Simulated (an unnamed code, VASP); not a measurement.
**One calculation of Na, two programs**

INCAR

```
SYSTEM = Na
ALGO = Normal ; EDIFF = 1E-6
ENCUT = 520 ; GGA = PE
ISIF = 2 ; ISMEAR = -1
LASPH = .True. ; LCHARG = .False.
LREAL = .False. ; LWAVE = .False.
NBANDS = 14 ; NELM = 100
PREC = Accurate ; SIGMA = 0.05
```

Contents of KPOINTS:

```
k-points
0
Gamma
  13 13 7
  0 0 0
```

Contents of POSCAR:

```
Na
1.0
    3.7160893377      0.0000000000      0.0000000000
   -1.8580446689      3.2182277692      0.0000000000
    0.0000000000      0.0000000000      6.0708276422
Na
2
Direct
    0.3333333333      0.6666666667      0.2500000000
    0.6666666667      0.3333333333      0.7500000000
```

Input for the unnamed code:

```yaml
crystal:
  lattice:
    - [3.7160893377, 0.0, 0.0]
    - [-1.8580446689, 3.2182277692, 0.0]
    - [0.0, 0.0, 6.0708276422]
  atoms:
    - { symbol: Na, position: [0.3333333333, 0.6666666667, 0.25] }
    - { symbol: Na, position: [0.6666666667, 0.3333333333, 0.75] }
kpoints:
  mp_grid: { grid: [13, 13, 7] }
scf:
  occupations: { method: fermi_dirac, width: 0.05 }
hamiltonian:
  xc: pbe
  pseudopotentials: { kind: all_electron, lapw: { basis_error: 0.00025 } }
output:
  forces: true
  stress: true
  eigenvalues: true
```

Change from the starting cell: volume scaled by 0.96.

Alike in both runs: task single point; functional PBE; k mesh 13 × 13 × 7; occupations fermi-dirac, width 0.05 eV; no spin polarisation.

|  | VASP | unnamed code |
| --- | --- | --- |
| version | VASP 6.6.1 | unnamed code |
| potentials or method | VASP PAW PBE potentials, release 64 (Na_pv), cutoff 520 eV | all-electron LAPW, scalar-relativistic |

```csv
,VASP,unnamed code,unnamed code less VASP
pressure (GPa),0.2,0.2,+0.01
"traceless stress, the component that is largest in VASP (GPa)",0.09,0.09,0.000
```

The unnamed code ran all-electron here, and VASP with PAW potentials.

Cost of the runs:

- unnamed code: 3.3 s of wall time on 1 thread of an Intel Xeon 6975P-C (Granite Rapids), started by `dft run input.yaml --threads 1 --pin off --max-ram 3072MiB --backend cpu --events-out ev --progress --plain --runs-dir out`.

Each run was timed once on a shared host, so it is rough. A run may also have computed things that aren't shown. The unnamed code was a development build. These times show the scale of the cost.
